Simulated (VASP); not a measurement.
Write the native input for VASP 6.6.1 that does the following.

| Item | Value |
| --- | --- |
| Task | single point |
| Functional | PBE |
| Dispersion | D3(BJ) |
| Potentials or basis | VASP PAW PBE potentials, release 64 (Al) |
| Cutoff | 400 eV |
| k mesh | 12 × 12 × 1 |
| Occupations | methfessel-paxton, width 0.1 eV |
| Spin | no spin polarisation |
| Dipole correction | yes |
| Further INCAR settings | ALGO = Normal; EDIFF = 1e-06; NBANDS = 14; NELMDL = -8 |

The structure of Al lies in POSCAR:

```
Al
1.0
    3.0028735209      0.0000000000      0.0000000000
    0.0000000000      3.0028735209      0.0000000000
    0.0000000000      0.0000000000     26.0044829957
Al
4
Direct
    0.0000000000      0.0000000000      0.5522015824
    0.5000000000      0.5000000000      0.6262077684
    0.0000000000      0.0000000000      0.7005915882
    0.5000000000      0.5000000000      0.7760673018
```

These files were run (other wordings do the same):

INCAR

```
SYSTEM = Al
PREC     = Accurate       ! precision mode
ENCUT    = 400            ! plane-wave cutoff, eV
EDIFF    = 1E-6           ! SCF threshold, eV
ISMEAR   = 1              ! smearing method
SIGMA    = 0.1            ! smearing width, eV
LREAL    = .False.        ! projectors in reciprocal space
LASPH    = .True.         ! aspherical terms in the spheres
NELM     = 120            ! most SCF steps
ALGO     = Normal         ! electronic algorithm
ISIF     = 2              ! what is computed and relaxed
LWAVE    = .False.        ! write WAVECAR
LCHARG   = .False.        ! write CHGCAR
LDIPOL   = .True.       
IDIPOL   = 3            
DIPOL    = 0.5 0.5 0.664
GGA      = PE             ! functional
IVDW     = 12             ! dispersion correction
NBANDS   = 14             ! bands
GGA_COMPAT= .False.      
NELMDL   = -8
```

KPOINTS

```
regular mesh
0
Gamma
  12 12 1
  0 0 0
```

Potentials or basis: VASP PAW PBE potentials, release 64 (Al).

Launch:

```sh
$ cat potpaw_PBE.64/Al/POTCAR > POTCAR
$ mpirun -np 1 vasp_std > vasp.out
```

It gave:

| Item | Value |
| --- | --- |
| Largest force | 0.162 eV/Å |
| Band gap on the k mesh | zero (bands 6 and 7 overlap by 3.01 eV) |
| Dispersion energy per atom | -0.223 eV |

Run time: 96 s on 1 thread of Intel(R) Xeon(R) Processor (Emerald Rapids), on a shared host, peak memory 0.27 GiB.
